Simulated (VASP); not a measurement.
# SiB2Mo5 (P1) in VASP: notebook, part 2 of 2

VASP 6.6.1. The steps go on from the part before.

## (4) Single point, LDA

File INCAR:

```
SYSTEM = SiB2Mo5
PREC = Accurate
ENCUT = 520
EDIFF = 1E-6
ISMEAR = -1
SIGMA = 0.1
LREAL = Auto
LASPH = .True.
NELM = 100
ALGO = Normal
ISIF = 2
LWAVE = .False.
LCHARG = .True.
GGA = CA
LELF = .True.
LVHAR = .True.
NBANDS = 94
```

File KPOINTS:

```
regular mesh
0
Gamma
  3 3 3
  0 0 0
```

File POSCAR:

```
SiB2Mo5
1.0
   -0.2220900000      6.3351780000     -0.0080980000
    6.1605210000     -0.2220900000      0.0567920000
    2.9170120000      3.0639880000     -5.3790140000
Mo B Si
10 4 2
Direct
    0.7975028005      0.3048775247      0.7197436978
    0.3129028891      0.4515876932      0.7358444653
    0.4682147719      0.9624268753      0.7195910893
    0.9837681041      0.8047585738      0.7119857459
    0.6936059935      0.5220884815      0.2481377865
    0.1804275889      0.7164556374      0.2760081766
    0.0515137295      0.2078517674      0.2682794950
    0.5324226564      0.0572965523      0.2691497786
    1.0016315444      0.0053283320      1.0214538193
    0.4778668562      0.4849088111      0.0059007423
    0.9290806352      0.3851170045     -0.0159460693
    0.3742627912      0.1287044764      0.9977015499
    0.1188004659      0.6272836587     -0.0067760286
    0.6221008033      0.8714103297     -0.0108149257
    0.2412554945      0.2839403384      0.4921741889
    0.7610434533      0.7608840437      0.4883449265
```

Potentials or basis: VASP PAW LDA potentials, release 64 (Mo_sv, B, Si).

Launch:

```
cat potpaw_LDA.64/Mo_sv/POTCAR potpaw_LDA.64/B/POTCAR potpaw_LDA.64/Si/POTCAR > POTCAR
mpirun -np 1 vasp_std > vasp.out
```

OUTCAR:

```text
SYSTEM = SiB2Mo5
   PREC = Accurate
   ENCUT = 520
   EDIFF = 1E-6
   ISMEAR = -1
   LREAL = Auto
   LASPH = .True.
   NELM = 100
   ISIF = 2
   GGA = CA

 ion  position               nearest neighbor table
   1  0.798  0.305  0.720-  12 2.34  14 2.37  11 2.49  15 2.60  16 2.70  10 2.79   6 2.84   3 2.86
                             8 2.97   9 2.99   7 3.13   4 3.19   2 3.23   5 3.34   2 3.39   4 3.39
   2  0.313  0.452  0.736-  11 2.17  12 2.27  13 2.37  15 2.46  10 2.55   9 2.61  16 2.65   7 2.88
                             5 2.98   4 3.13   3 3.18   1 3.23   3 3.27   1 3.39   6 3.41   8 3.45
   3  0.468  0.962  0.720-  13 2.31  14 2.34  12 2.39  16 2.62   8 2.73  10 2.83   1 2.86  15 2.88
                             9 2.89   6 3.01   2 3.18   4 3.18   2 3.27   5 3.27   7 3.32   4 3.46
   4  0.984  0.805  0.712-  13 2.35  11 2.39  14 2.45  16 2.56  15 2.69   7 2.87   9 2.88   5 2.90
                            10 2.92   6 2.99   2 3.13   8 3.16   3 3.18   1 3.19   1 3.39   3 3.46
   5  0.694  0.522  0.248-  11 2.30  13 2.34  14 2.40  15 2.54  10 2.63  16 2.74   9 2.81   8 2.90
                             4 2.90   2 2.98   7 3.10   3 3.27   1 3.34   6 3.34
   6  0.180  0.716  0.276-  12 2.29  13 2.38  14 2.44  16 2.52  15 2.63   9 2.64   1 2.84  10 2.91
                             8 2.93   4 2.99   3 3.01   7 3.18   7 3.21   5 3.34   2 3.41
   7  0.052  0.208  0.268-  11 2.30  12 2.33  13 2.37  15 2.47  10 2.47   9 2.57  16 2.60   4 2.87
                             2 2.88   5 3.10   1 3.13   6 3.18   6 3.21   8 3.25   3 3.32   8 3.35
   8  0.532  0.057  0.269-  12 2.38  11 2.46  14 2.49  10 2.68  15 2.71   3 2.73  16 2.78   9 2.83
                             5 2.90   6 2.93   1 2.97   4 3.16   7 3.25   7 3.35   2 3.45
   9  0.002  0.005  0.021-  12 2.34  11 2.35  16 2.53  13 2.55   7 2.57   2 2.61  14 2.62   6 2.64
                             5 2.81   8 2.83  15 2.87   4 2.88   3 2.89   1 2.99
  10  0.478  0.485  0.006-  12 2.28  14 2.43   7 2.47  13 2.52   2 2.55   5 2.63  15 2.64   8 2.68
                             1 2.79  16 2.80   3 2.83   6 2.91   4 2.92
  11  0.929  0.385  0.984-  13 1.89   2 2.17   5 2.30   7 2.30   9 2.35   4 2.39   8 2.46   1 2.49

  12  0.374  0.129  0.998-   2 2.27  10 2.28   6 2.29   7 2.33   1 2.34   9 2.34   8 2.38   3 2.39

  13  0.119  0.627  0.993-  11 1.89   3 2.31   5 2.34   4 2.35   2 2.37   7 2.37   6 2.38  10 2.52
                             9 2.55
  14  0.622  0.871  0.989-   3 2.34   1 2.37   5 2.40  10 2.43   6 2.44   4 2.45   8 2.49   9 2.62

  15  0.241  0.284  0.492-   2 2.46   7 2.47   5 2.54   1 2.60   6 2.63  10 2.64   4 2.69   8 2.71
                             9 2.87   3 2.88
  16  0.761  0.761  0.488-   6 2.52   9 2.53   4 2.56   7 2.60   3 2.62   2 2.65   1 2.70   5 2.74
[... 199 lines left out ...]
  ---------------------------------------------------
  ext. energy  EPLUGINS =         0.00000000
  ---------------------------------------------------
  free energy    TOTEN  =      -167.01705438 eV

  energy without entropy =     -166.69160912  energy(sigma->0) =     -166.85433175

 E-fermi :  11.5457     XC(G=0): -13.1355

 val. band max:       11.5440545866   @ k =   0.3333  -0.0000   0.3333
 cond. band min:      11.5495544107   @ k =   0.0000   0.3333   0.0000
 fundamental gap:      0.0054998241
 Fermi energy:        11.5456802342

 k-point     1 :       0.0000    0.0000    0.0000
  band No.  band energies     occupation
      1     -49.3769      2.00000
      2     -49.2231      2.00000
      3     -49.2118      2.00000
      4     -49.1919      2.00000
      5     -49.1679      2.00000
      6     -49.1551      2.00000
[... 1319 lines left out ...]
     91      13.2112      0.00000
     92      13.3576      0.00000
 [bands above 92 left out]

------------------------ aborting loop because EDIFF is reached ----------------------------------------

  FORCE on cell =-STRESS in cart. coord.  units (eV):
  Direction    XX          YY          ZZ          XY          YZ          ZX
  --------------------------------------------------------------------------------------
  -------------------------------------------------------------------------------------
  Total      -21.2671838    -23.9863592     -2.3241148      9.4954961     -0.0494510     -2.3655087
  in kB     -161.7963203   -182.4832429    -17.6813834     72.2397636     -0.3762130    -17.9962989
  external PRESSURE =    -120.6536489 kB  Pullay stress =       0.0000000 kB

 VOLUME and BASIS-vectors are now :
 -----------------------------------------------------------------------------
  energy-cutoff  :      520.00
  volume of cell :      210.60
      direct lattice vectors                 reciprocal lattice vectors
    -0.222090000  6.335178000 -0.008098000     0.004846298  0.158137159  0.092706036
     6.160521000 -0.222090000  0.056792000     0.161693751  0.005784735  0.090980795
     2.917012000  3.063988000 -5.379014000     0.001699878 -0.000176997 -0.185086663

 POSITION                                       TOTAL-FORCE (eV/Angst)
 -----------------------------------------------------------------------------------
      3.80059      7.18990     -3.86066         0.178107      0.389386     -0.146353
      4.85899      4.13662     -3.93500         0.736542      0.004509      2.588636
      7.92412      4.95730     -3.81982         0.919888     -0.004749      0.155891
      6.81612      8.23513     -3.79204         0.338897      0.192490     -0.163906
      3.78611      5.03846     -1.31070         0.748229      1.257797     -1.369922
      5.17879      1.82961     -1.44542        -0.674542      0.875854      0.293253
[... 8 lines left out ...]
      3.13132      2.97335     -2.63324        -1.137725      0.399415     -0.804517
      5.94293      6.14864     -2.58976        -0.303630     -0.974531     -0.839964
 -----------------------------------------------------------------------------------
    total drift:                               -0.004806     -0.000931      0.003028

  FREE ENERGIE OF THE ION-ELECTRON SYSTEM (eV)
  ---------------------------------------------------
  free  energy   TOTEN  =      -167.0170543849 eV

  energy  without entropy=     -166.6916091209  energy(sigma->0) =     -166.85433175
```

stdout:

```text
POSCAR found type information on POSCAR MoB Si
 POSCAR found :  3 types and      16 ions
 scaLAPACK will be used
 LDA part: xc-table for (Slater(with rela. corr.)+CA(PZ))
 , standard interpolation
 POSCAR, INCAR and KPOINTS ok, starting setup
 FFT: planning ... GRIDC
 FFT: planning ... GRID_SOFT
 FFT: planning ... GRID
 WAVECAR not read
 entering main loop
```

It took 9.1 min on 1 thread of Intel Xeon Platinum 8559C (Emerald Rapids), shared host; peak memory 0.38 GiB.

What came out:

```yaml
Free_energy: -167.0171 eV
Pressure: -12.1 GPa
Largest_force: 3.046 eV/Å
Band_gap_on_the_k_mesh: zero (band 80 reaches 11.88 eV, above the bottom of band 81 at 11.23 eV)
```

Forces in eV/Å, atoms in the order of the input:
```
Mo   0.178  0.389 -0.146
Mo   0.737  0.005  2.589
Mo   0.920 -0.005  0.156
Mo   0.339  0.192 -0.164
Mo   0.748  1.258 -1.370
Mo  -0.675  0.876  0.293
Mo   0.215 -1.521 -1.651
Mo  -1.660  0.581  0.082
Mo  -1.777 -1.762  1.737
Mo   2.320  1.495  1.051
B    0.398 -1.626 -0.508
B   -0.539  0.354 -0.027
B   -0.011 -0.111 -0.116
B    0.248  0.451 -0.281
Si  -1.138  0.399 -0.805
Si  -0.304 -0.975 -0.840
```

Caveat: the k points lie up to 0.39 Å⁻¹ apart; forces of over 1 eV/Å act on the atoms, so gaps and moduli don't describe the material at rest.
